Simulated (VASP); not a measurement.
# BN (F-43m) in VASP: single point with LDA

Aim: the single point of BN with LDA.

Program: VASP 6.6.1. These are calculated values, not measurements. Logs are shortened: lines on timing, memory, paths and dates and some standing lists are left out, and cuts for length are marked.

## (1) The cell of the first run

It takes space group F-43m (No. 216, cubic). Conventional cell: a = 3.626 Å, b = 3.626 Å, c = 3.626 Å, α = 90.00°, β = 90.00°, γ = 90.00°. Within 2.1 Å of B (site symmetry -43m) lie 4 N at 1.57 Å. Within 2.1 Å of N (site symmetry -43m) lie 4 B at 1.57 Å.

## (2) Single point, LDA

Input file INCAR:

```
SYSTEM = BN
PREC = Accurate
ENCUT = 600
EDIFF = 1E-6
ISMEAR = 0
SIGMA = 0.1
LREAL = .False.
LASPH = .True.
NELM = 120
ALGO = Normal
ISIF = 2
LWAVE = .False.
LCHARG = .False.
NBANDS = 11
GGA_COMPAT = .False.
```

Input file KPOINTS:

```
Automatic mesh
0
Gamma
  8 8 8
  0 0 0
```

Input file POSCAR:

```
BN
1.0
    0.0000000000      1.8130010000      1.8130010000
    1.8130010000      0.0000000000      1.8130010000
    1.8130010000      1.8130010000      0.0000000000
B N
1 1
Direct
    0.0000000000      0.0000000000      0.0000000000
    0.2500000000      0.2500000000      0.2500000000
```

Potentials or basis: VASP PAW LDA potentials, release 64 (B, N).

Command:

```bash
$ cat potpaw_LDA.64/B/POTCAR potpaw_LDA.64/N/POTCAR > POTCAR
$ mpirun -np 1 vasp_std > vasp.out
```

OUTCAR:

```text
SYSTEM = BN
   PREC = Accurate
   ENCUT = 600
   EDIFF = 1E-6
   ISMEAR = 0
   LREAL = .False.
   LASPH = .True.
   NELM = 120
   ISIF = 2

 ion  position               nearest neighbor table
   1  0.000  0.000  0.000-   2 1.57   2 1.57   2 1.57   2 1.57
   2  0.250  0.250  0.250-   1 1.57   1 1.57   1 1.57   1 1.57

  LATTYP: Found a face centered cubic cell.
 ALAT       =     3.6260020000

  Lattice vectors:

 A1 = (   0.0000000000,   1.8130010000,   1.8130010000)
 A2 = (   1.8130010000,   0.0000000000,   1.8130010000)
 A3 = (   1.8130010000,   1.8130010000,   0.0000000000)

Analysis of symmetry for initial positions (statically):
=====================================================================
 Subroutine PRICEL returns:
 Original cell was already a primitive cell.

 Routine SETGRP: Setting up the symmetry group for a
 face centered cubic supercell.

 Subroutine GETGRP returns: Found 24 space group operations
 (whereof 24 operations were pure point group operations)
 out of a pool of 48 trial point group operations.

The static configuration has the point symmetry T_d .

Analysis of symmetry for dynamics (positions and initial velocities):
=====================================================================
 Subroutine PRICEL returns:
 Original cell was already a primitive cell.

 Routine SETGRP: Setting up the symmetry group for a
 face centered cubic supercell.

 Subroutine GETGRP returns: Found 24 space group operations
 (whereof 24 operations were pure point group operations)
 out of a pool of 48 trial point group operations.

The dynamic configuration has the point symmetry T_d .

 Subroutine INISYM returns: Found 24 space group operations
 (whereof 24 operations are pure point group operations),
 and found     1 'primitive' translations

----------------------------------------------------------------------------------------

                                     Primitive cell

  volume of cell :      11.9186

  direct lattice vectors                    reciprocal lattice vectors
     0.000000000  1.813001000  1.813001000    -0.275785838  0.275785838  0.275785838
     1.813001000  0.000000000  1.813001000     0.275785838 -0.275785838  0.275785838
     1.813001000  1.813001000  0.000000000     0.275785838  0.275785838 -0.275785838

  length of vectors
     2.563970603  2.563970603  2.563970603     0.477675083  0.477675083  0.477675083

  position of ions in fractional coordinates (direct lattice)
     0.000000000  0.000000000  0.000000000
     0.250000000  0.250000000  0.250000000

[... 85 lines left out ...]
   TEBEG  =    0.0;   TEEND  =   0.0 temperature during run
   PSTRESS=    0.0 pullay stress
   NELECT =       8.0000    total number of electrons
   NUPDOWN=      -1.0000    fix difference up-down
   EMIN   =  10.00;   EMAX   =-10.00  energy-range for DOS
   EFERMI =   0.00;   METHOD = LEGACY
   ISMEAR =     0;   SIGMA  =   0.10  broadening in eV -4-tet -1-fermi 0-gaus
   EFERMI_NEDOS =   21; number of points for ismear=-14 and -15
   IALGO  =     38    algorithm
   IMIX   =      4    mixing-type and parameters
     AMIX     =   0.40;   BMIX     =  1.00
     AMIX_MAG =   1.60;   BMIX_MAG =  1.00
  volume/ion in A,a.u.               =       5.96        40.22
  Fermi-wavevector in a.u.,A,eV,Ry     =   1.433387  2.708709 27.954506  2.054598
  Thomas-Fermi vector in A             =   2.552911
   LORBIT       =      0    0 simple, 1 ext, 2 COOP (PROOUT), +10 PAW based schemes
   GGA     = CA    functional components
   LHFCALC =     F    Hartree Fock is set to
   AEXX    =    0.0000 exact exchange contribution
   IVDW    =     0    specifies the selected vdW correction
   LEPSILON=     F    determine dielectric tensor
   LRPA    =     F    only Hartree local field effects (RPA)
 non-spin polarized calculation
 Gauss-broadening in eV      SIGMA  =   0.10
  energy-cutoff  :      600.00
  volume of cell :       11.92
 maximum number of plane-waves:       415
   NGX = 11   NGY = 11   NGZ = 11

 number of electron       8.0000000 magnetization

 Free energy of the ion-electron system (eV)
  ---------------------------------------------------
  ext. energy  EPLUGINS =         0.00000000
  ---------------------------------------------------
  free energy    TOTEN  =       -19.39882772 eV

  energy without entropy =      -19.39882772  energy(sigma->0) =      -19.39882772

 E-fermi :   7.7903     XC(G=0): -13.0610

 val. band max:        7.2741732583   @ k =   0.0000   0.0000   0.0000
 cond. band min:      11.6075590400   @ k =   0.5000   0.5000   0.0000
 fundamental gap:      4.3333857817
 Fermi energy:         7.7902704190

 k-point     1 :       0.0000    0.0000    0.0000
  band No.  band energies     occupation
      1     -12.6917      2.00000
      2       7.2742      2.00000
      3       7.2742      2.00000
      4       7.2742      2.00000
      5      15.9151      0.00000
      6      15.9151      0.00000
      7      15.9151      0.00000
      8      17.5676      0.00000
      9      31.5932      0.00000
     10      34.9496      0.00000
     11      34.9496      0.00000
[... 309 lines left out ...]
 k-point    24 :      -0.3750    0.2500    0.1250
  band No.  band energies     occupation
      1      -7.7471      2.00000
      2      -2.3661      2.00000
      3       2.4976      2.00000
      4       3.8358      2.00000
      5      16.6621      0.00000
      6      18.3026      0.00000
      7      21.4436      0.00000
      8      22.7646      0.00000
      9      26.3465      0.00000
     10      32.7025      0.00000
     11      34.3654      0.00000

 [... further k-points ...]

------------------------ aborting loop because EDIFF is reached ----------------------------------------

  FORCE on cell =-STRESS in cart. coord.  units (eV):
  Direction    XX          YY          ZZ          XY          YZ          ZX
  --------------------------------------------------------------------------------------
  -------------------------------------------------------------------------------------
  Total       -1.0090016     -1.0090016     -1.0090016      0.0000000      0.0000000      0.0000000
  in kB     -135.6370405   -135.6370405   -135.6370405      0.0000000      0.0000000      0.0000000
  external PRESSURE =    -135.6370405 kB  Pullay stress =       0.0000000 kB

 VOLUME and BASIS-vectors are now :
 -----------------------------------------------------------------------------
  energy-cutoff  :      600.00
  volume of cell :       11.92
      direct lattice vectors                 reciprocal lattice vectors
     0.000000000  1.813001000  1.813001000    -0.275785838  0.275785838  0.275785838
     1.813001000  0.000000000  1.813001000     0.275785838 -0.275785838  0.275785838
     1.813001000  1.813001000  0.000000000     0.275785838  0.275785838 -0.275785838

 POSITION                                       TOTAL-FORCE (eV/Angst)
 -----------------------------------------------------------------------------------
      0.00000      0.00000      0.00000        -0.000000     -0.000000     -0.000000
      0.90650      0.90650      0.90650         0.000000      0.000000      0.000000
 -----------------------------------------------------------------------------------
    total drift:                               -0.000000     -0.000000     -0.000000

  FREE ENERGIE OF THE ION-ELECTRON SYSTEM (eV)
  ---------------------------------------------------
  free  energy   TOTEN  =       -19.3988277224 eV

  energy  without entropy=      -19.3988277224  energy(sigma->0) =      -19.39882772
```

OSZICAR:

```text
N       E                     dE             d eps       ncg     rms          rms(c)
DAV:   1     0.112393577098E+02    0.11239E+02   -0.54413E+03   646   0.801E+02
DAV:   2    -0.199409866918E+02   -0.31180E+02   -0.30301E+02   787   0.164E+02
DAV:   3    -0.205120005094E+02   -0.57101E+00   -0.57012E+00   746   0.183E+01
DAV:   4    -0.205125991491E+02   -0.59864E-03   -0.59863E-03   692   0.770E-01
DAV:   5    -0.205125997233E+02   -0.57423E-06   -0.57422E-06   746   0.223E-02    0.644E+00
DAV:   6    -0.195352337696E+02    0.97737E+00   -0.32686E+00   638   0.102E+01    0.303E+00
DAV:   7    -0.194303797355E+02    0.10485E+00   -0.80194E-02   725   0.238E+00    0.175E+00
DAV:   8    -0.193989972719E+02    0.31382E-01   -0.43806E-02   713   0.142E+00    0.172E-01
DAV:   9    -0.193988439379E+02    0.15333E-03   -0.94602E-04   692   0.263E-01    0.805E-02
DAV:  10    -0.193988272281E+02    0.16710E-04   -0.48941E-05   728   0.639E-02    0.142E-02
DAV:  11    -0.193988277224E+02   -0.49432E-06   -0.12683E-06   441   0.809E-03
   1 F= -.19398828E+02 E0= -.19398828E+02  d E =-.894447E-15
```

stdout:

```text
POSCAR found type information on POSCAR B N
 POSCAR found :  2 types and       2 ions
 scaLAPACK will be used
 LDA part: xc-table for (Slater(with rela. corr.)+CA(PZ))
 , standard interpolation
 POSCAR, INCAR and KPOINTS ok, starting setup
 FFT: planning ... GRIDC
 FFT: planning ... GRID_SOFT
 FFT: planning ... GRID
 WAVECAR not read
 entering main loop
```

It took 3.9 s on 1 thread of Intel Xeon (Emerald Rapids), shared host; peak memory 0.11 GiB.

Results:

- Free energy: -19.3988 eV
- Pressure: -13.6 GPa
- Band gap on the k mesh: 4.33 eV (least direct gap 8.64 eV)

Caveat: the cell stands under tension.
